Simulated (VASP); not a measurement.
# RbZr2Si3 (Cm) in VASP: single point with PBE

Aim: the single point of RbZr2Si3 with PBE.

All numbers are computed with VASP 6.6.1; they aren't measurements. Logs are shortened: lines on timing, memory, paths and dates and some standing lists are left out, and cuts for length are marked.

### 1 The cell of the first run

It takes space group Cm (No. 8, monoclinic). The conventional cell has a = 9.515 Å, b = 3.752 Å, c = 9.591 Å, α = 90.00°, β = 113.69°, γ = 90.00°. Within 4.8 Å of Rb (site symmetry m) lie 6 Si at 3.64 to 3.84 Å and 2 Rb at 3.75 Å and 5 Zr at 4.24 to 4.36 Å. Zr (site symmetry m) has 6 Si at 2.72 to 2.96 Å and 3 Zr at 3.28 to 3.29 Å within 3.6 Å. Zr (site symmetry m) has 8 Si at 2.72 to 3.10 Å and 3 Zr at 3.28 to 3.29 Å within 3.6 Å. Within 3.1 Å of Si (site symmetry m) lie 2 Si at 2.38 Å and 4 Zr at 2.90 to 3.10 Å. Within 3.2 Å of Si (site symmetry m) lie 1 Si at 2.41 Å and 5 Zr at 2.72 to 2.85 Å. Within 3.1 Å of Si (site symmetry m) lie 3 Si at 2.38 to 2.41 Å and 5 Zr at 2.72 to 2.79 Å.

### 2 Single point, PBE

Input file INCAR:

```
ALGO = Normal
EDIFF = 1E-7
ENCUT = 520
GGA = PE
ISIF = 2
ISMEAR = 0
LASPH = T
LCHARG = T
LELF = T
LREAL = F
LVHAR = T
LWAVE = F
NBANDS = 32
NELM = 100
PREC = Accurate
SIGMA = 0.1
```

Input file KPOINTS:

```
k-points
0
Gamma
  10 10 4
```

Input file POSCAR:

```
RbZr2Si3
1.0
    4.7575161526     -1.8758349724     -0.0077705933
    4.7575161526      1.8758349724     -0.0077705933
   -3.8389010689      0.0000000000      8.7896183059
Rb Zr Si
1 2 3
Direct
    0.1882602338      0.1882602338      0.5652213878
    0.6189508424      0.6189508424      0.9430482427
    0.4123224155      0.4123224155      0.1472008101
    0.7677263954      0.7677263954      0.2796078469
    0.8924456022      0.8924456022      0.9158038617
    0.1202945208      0.1202945208      0.1491179006
```

Potentials or basis: VASP PAW PBE potentials, release 64 (Rb_sv, Zr_sv, Si).

Command:

```
cat potpaw_PBE.64/Rb_sv/POTCAR potpaw_PBE.64/Zr_sv/POTCAR potpaw_PBE.64/Si/POTCAR > POTCAR
mpirun -np 1 vasp_std > vasp.out
```

OUTCAR:

```text
EDIFF = 1E-7
   ENCUT = 520
   GGA = PE
   ISIF = 2
   ISMEAR = 0
   LASPH = T
   LREAL = F
   NELM = 100
   PREC = Accurate

 ion  position               nearest neighbor table
   1  0.188  0.188  0.565-   4 3.64   4 3.64   5 3.65   5 3.65   6 3.78   4 3.84   2 4.24   3 4.25
                             3 4.25   2 4.36   2 4.36
   2  0.619  0.619  0.943-   5 2.72   6 2.72   6 2.72   5 2.79   5 2.79   4 2.96   3 3.28   3 3.28
                             3 3.29   1 4.24   1 4.36   1 4.36
   3  0.412  0.412  0.147-   6 2.72   6 2.72   6 2.79   5 2.85   5 2.85   4 2.90   4 2.90   4 3.10
                             2 3.28   2 3.28   2 3.29   1 4.25   1 4.25
   4  0.768  0.768  0.280-   6 2.38   6 2.38   3 2.90   3 2.90   2 2.96   3 3.10   1 3.64   1 3.64
                             1 3.84
   5  0.892  0.892  0.916-   6 2.41   2 2.72   2 2.79   2 2.79   3 2.85   3 2.85   1 3.65   1 3.65

   6  0.120  0.120  0.149-   4 2.38   4 2.38   5 2.41   2 2.72   2 2.72   3 2.72   3 2.72   3 2.79
                             1 3.78

  LATTYP: Found a base centered monoclinic cell.
 ALAT       =     9.5150449971
 B/A-ratio  =     0.3942881979
 C/A-ratio  =     1.0080224546
 COS(beta)  =    -0.4017412168

  Lattice vectors:

 A1 = (   4.7575161526,  -1.8758349724,  -0.0077705933)
 A2 = (   4.7575161526,   1.8758349724,  -0.0077705933)
 A3 = (  -3.8389010689,   0.0000000000,   8.7896183059)

Analysis of symmetry for initial positions (statically):
=====================================================================
 Subroutine PRICEL returns:
 Original cell was already a primitive cell.

 Routine SETGRP: Setting up the symmetry group for a
 base centered monoclinic supercell.

 Subroutine GETGRP returns: Found  2 space group operations
 (whereof  2 operations were pure point group operations)
 out of a pool of  4 trial point group operations.

The static configuration has the point symmetry C_1h.

Analysis of symmetry for dynamics (positions and initial velocities):
=====================================================================
 Subroutine PRICEL returns:
 Original cell was already a primitive cell.

 Routine SETGRP: Setting up the symmetry group for a
 base centered monoclinic supercell.

 Subroutine GETGRP returns: Found  2 space group operations
 (whereof  2 operations were pure point group operations)
 out of a pool of  4 trial point group operations.

The dynamic configuration has the point symmetry C_1h.

 Subroutine INISYM returns: Found  2 space group operations
 (whereof  2 operations are pure point group operations),
 and found     1 'primitive' translations

----------------------------------------------------------------------------------------

                                     Primitive cell

  volume of cell :     156.7707

  direct lattice vectors                    reciprocal lattice vectors
     4.757516153 -1.875834972 -0.007770593     0.105171884 -0.266547968  0.045934242
     4.757516153  1.875834972 -0.007770593     0.105171884  0.266547968  0.045934242
    -3.838901069  0.000000000  8.789618306     0.000185958  0.000000000  0.113851801

  length of vectors
     5.113978605  5.113978605  9.591379013     0.290204926  0.290204926  0.113851953

  position of ions in fractional coordinates (direct lattice)
     0.188260234  0.188260234  0.565221388
     0.618950842  0.618950842  0.943048243
     0.412322416  0.412322416  0.147200810
     0.767726395  0.767726395  0.279607847
     0.892445602  0.892445602  0.915803862
     0.120294521  0.120294521  0.149117901

  ion indices of the primitive-cell ions
   primitive index   ion index
                 1           1
                 2           2
                 3           3
                 4           4
                 5           5
                 6           6

----------------------------------------------------------------------------------------

 KPOINTS: k-points

Automatic generation of k-mesh.
 Grid dimensions read from file:
 generate k-points for:   10   10    4

 Generating k-lattice:

  Cartesian coordinates                     Fractional coordinates (reciprocal lattice)
     0.010517188 -0.026654797  0.004593424     0.100000000  0.000000000  0.000000000
     0.010517188  0.026654797  0.004593424     0.000000000  0.100000000  0.000000000
     0.000046489  0.000000000  0.028462950     0.000000000  0.000000000  0.250000000

  Length of vectors
     0.029020493  0.029020493  0.028462988

  Shift w.r.t. Gamma in fractional coordinates (k-lattice)
     0.000000000  0.000000000  0.000000000

 Subroutine IBZKPT returns following result:
 ===========================================

 Found    117 irreducible k-points:

 Following reciprocal coordinates:
            Coordinates               Weight
  0.000000  0.000000  0.000000      1.000000
  0.100000  0.000000 -0.000000      4.000000
  0.200000  0.000000 -0.000000      4.000000
  0.300000  0.000000  0.000000      4.000000
  0.400000 -0.000000  0.000000      4.000000
  0.500000 -0.000000  0.000000      2.000000
[... 16 lines left out ...]
  0.300000  0.300000  0.000000      2.000000
  0.400000  0.300000  0.000000      4.000000
 [... further k-points ...]
   k-points           NKPTS =    117   k-points in BZ     NKDIM =    117   number of bands    NBANDS=     32
   number of dos      NEDOS =    301   number of ions     NIONS =      6
   total plane-waves  NPLWV = 115200
   dimension x,y,z NGX =    40 NGY =   40 NGZ =   72
   dimension x,y,z NGXF=    80 NGYF=   80 NGZF=  144
   ions per type =               1   2   3
   NGX,Y,Z   is equivalent  to a cutoff of  13.00, 13.00, 12.48 a.u.
   NGXF,Y,Z  is equivalent  to a cutoff of  26.01, 26.01, 24.96 a.u.
 SYSTEM =  unknown system
   PREC   = accura    normal or accurate (medium, high low for compatibility)
   ISTART =      0    job   : 0-new  1-cont  2-samecut
   ICHARG =      2    charge: 1-file 2-atom 10-const
   ISPIN  =      1    spin polarized calculation?
   LNONCOLLINEAR =      F non collinear calculations
   LSORBIT =      F    spin-orbit coupling
   LASPH  =      T    aspherical Exc in radial PAW
   ENCUT  =  520.0 eV  38.22 Ry    6.18 a.u.   9.51  9.51 17.83*2*pi/ulx,y,z
   NELM   =    100;   NELMIN=  2; NELMDL= -5     # of ELM steps
   EDIFF  = 0.1E-06   stopping-criterion for ELM
   LREAL  =      F    real-space projection
   EDIFFG = 0.1E-05   stopping-criterion for IOM
   NSW    =      0    number of steps for IOM
   IBRION =     -1    ionic relax: 0-MD 1-quasi-New 2-CG
   NFREE  =      0    steps in history (QN), initial steepest desc. (CG)
   ISIF   =      2    stress and relaxation
   ISYM   =      2    0-nonsym 1-usesym 2-fastsym
   POTIM  = 0.5000    time-step for ionic-motion
   TEBEG  =    0.0;   TEEND  =   0.0 temperature during run
   PSTRESS=    0.0 pullay stress
   NELECT =      45.0000    total number of electrons
   NUPDOWN=      -1.0000    fix difference up-down
   EMIN   =  10.00;   EMAX   =-10.00  energy-range for DOS
   EFERMI =   0.00;   METHOD = LEGACY
   ISMEAR =     0;   SIGMA  =   0.10  broadening in eV -4-tet -1-fermi 0-gaus
   EFERMI_NEDOS =   21; number of points for ismear=-14 and -15
   IALGO  =     38    algorithm
   IMIX   =      4    mixing-type and parameters
     AMIX     =   0.40;   BMIX     =  1.00
     AMIX_MAG =   1.60;   BMIX_MAG =  1.00
  volume/ion in A,a.u.               =      26.13       176.32
  Fermi-wavevector in a.u.,A,eV,Ry     =   1.079918  2.040749 15.867418  1.166222
  Thomas-Fermi vector in A             =   2.215895
   LORBIT       =      0    0 simple, 1 ext, 2 COOP (PROOUT), +10 PAW based schemes
   GGA     = PE    functional components
   LHFCALC =     F    Hartree Fock is set to
   AEXX    =    0.0000 exact exchange contribution
   IVDW    =     0    specifies the selected vdW correction
   LEPSILON=     F    determine dielectric tensor
   LRPA    =     F    only Hartree local field effects (RPA)
 non-spin polarized calculation
 Gauss-broadening in eV      SIGMA  =   0.10
  energy-cutoff  :      520.00
  volume of cell :      156.77
 maximum number of plane-waves:      4247
 NGX is ok and might be reduce to    40

 number of electron      45.0000000 magnetization

 Free energy of the ion-electron system (eV)
  ---------------------------------------------------
  ext. energy  EPLUGINS =         0.00000000
  ---------------------------------------------------
  free energy    TOTEN  =       -36.01998848 eV

  energy without entropy =      -35.99010732  energy(sigma->0) =      -36.00504790

 E-fermi :   5.3068     XC(G=0):  -9.0776

 val. band max:        5.3057934653   @ k =   0.5000   0.4000   0.5000
 cond. band min:       5.3074860109   @ k =   0.5000   0.2000   0.2500
 fundamental gap:      0.0016925456
 Fermi energy:         5.3067698690

 k-point     1 :       0.0000    0.0000    0.0000
  band No.  band energies     occupation
      1     -43.5631      2.00000
      2     -43.4928      2.00000
      3     -22.6451      2.00000
      4     -21.8101      2.00000
      5     -21.7006      2.00000
      6     -21.6007      2.00000
[... 24 lines left out ...]
     31       8.4873      0.00000
     32       9.0403      0.00000

 k-point     2 :       0.1000    0.0000   -0.0000
  band No.  band energies     occupation
      1     -43.5615      2.00000
      2     -43.4930      2.00000
      3     -22.6397      2.00000
      4     -21.8103      2.00000
      5     -21.7000      2.00000
      6     -21.6092      2.00000
[... 24 lines left out ...]
     31       8.6912      0.00000
     32       9.2066      0.00000
[... 733 lines left out ...]
     31       8.5725      0.00000
     32       9.2232      0.00000

 k-point    24 :       0.4000    0.3000    0.0000
  band No.  band energies     occupation
      1     -43.5533      2.00000
      2     -43.5010      2.00000
      3     -22.6380      2.00000
      4     -21.8542      2.00000
      5     -21.7182      2.00000
      6     -21.6120      2.00000
[... 24 lines left out ...]
     31       8.7073      0.00000
     32       9.1100      0.00000

 [... further k-points ...]

------------------------ aborting loop because EDIFF is reached ----------------------------------------

  FORCE on cell =-STRESS in cart. coord.  units (eV):
  Direction    XX          YY          ZZ          XY          YZ          ZX
  --------------------------------------------------------------------------------------
  -------------------------------------------------------------------------------------
  Total        0.0293673      0.0053967      0.0000729      0.0000000      0.0000000     -0.0201643
  in kB        0.3001305      0.0551540      0.0007446      0.0000000      0.0000000     -0.2060767
  external PRESSURE =       0.1186764 kB  Pullay stress =       0.0000000 kB

 VOLUME and BASIS-vectors are now :
 -----------------------------------------------------------------------------
  energy-cutoff  :      520.00
  volume of cell :      156.77
      direct lattice vectors                 reciprocal lattice vectors
     4.757516153 -1.875834972 -0.007770593     0.105171884 -0.266547968  0.045934242
     4.757516153  1.875834972 -0.007770593     0.105171884  0.266547968  0.045934242
    -3.838901069  0.000000000  8.789618306     0.000185958  0.000000000  0.113851801

 POSITION                                       TOTAL-FORCE (eV/Angst)
 -----------------------------------------------------------------------------------
     -0.37853      0.00000      4.96515        -0.000673      0.000000      0.000752
      2.26907      0.00000      8.27941         0.000272      0.000000     -0.007523
      3.35817      0.00000      1.28743         0.000127      0.000000      0.003552
      6.23155      0.00000      2.44571        -0.005810      0.000000     -0.004647
      4.97597      0.00000      8.03570         0.003065      0.000000      0.001281
      0.57216      0.00000      1.30882         0.003020      0.000000      0.006585
 -----------------------------------------------------------------------------------
    total drift:                                0.000146      0.000000     -0.000130

  FREE ENERGIE OF THE ION-ELECTRON SYSTEM (eV)
  ---------------------------------------------------
  free  energy   TOTEN  =       -36.0199884799 eV

  energy  without entropy=      -35.9901073188  energy(sigma->0) =      -36.00504790
```

Run time: 18 min. Hardware: 1 thread of Intel Xeon 8481C, shared host; peak memory 0.71 GiB.

Results:

```
Free energy            : -36.0200 eV
Pressure               : 0.0 GPa
Largest force          : 0.008 eV/Å
Band gap on the k mesh : zero (an odd number of electrons rules out a gap without spin polarisation)
```

Forces on the atoms (eV/Å):
```
Rb  -0.001  0.000  0.001
Zr   0.000  0.000 -0.008
Zr   0.000  0.000  0.004
Si  -0.006  0.000 -0.005
Si   0.003  0.000  0.001
Si   0.003  0.000  0.007
```

Levels at points of the mesh, in eV from the Fermi level:
```tsv
k point	band 19	band 20	band 21	band 22	band 23	band 24	band 25	band 26	band 27	band 28
(0.00, 0.00, 0.00)	-2.26	-1.28	-1.07	-0.72	-0.06	1.02	1.47	1.55	1.62	2.21
(0.50, 0.00, 0.00)	-2.57	-2.11	-1.61	-1.15	0.28	0.66	1.31	1.92	2.52	2.66
(0.50, 0.50, 0.00)	-2.09	-1.66	-0.91	-0.25	0.13	0.30	0.40	1.42	1.60	1.85
(0.00, 0.00, 0.50)	-2.48	-1.24	-1.08	-0.78	0.32	0.87	1.45	1.47	2.01	2.23
(0.50, 0.00, 0.50)	-2.55	-2.10	-1.62	-1.13	0.46	0.49	1.00	1.86	2.54	2.84
(0.50, 0.50, 0.50)	-2.22	-1.74	-0.90	-0.02	0.23	0.40	0.41	1.21	1.58	1.82
```

Caveat: an odd number of electrons without spin polarisation forces a metal; a magnetic or distorted state may lie lower.
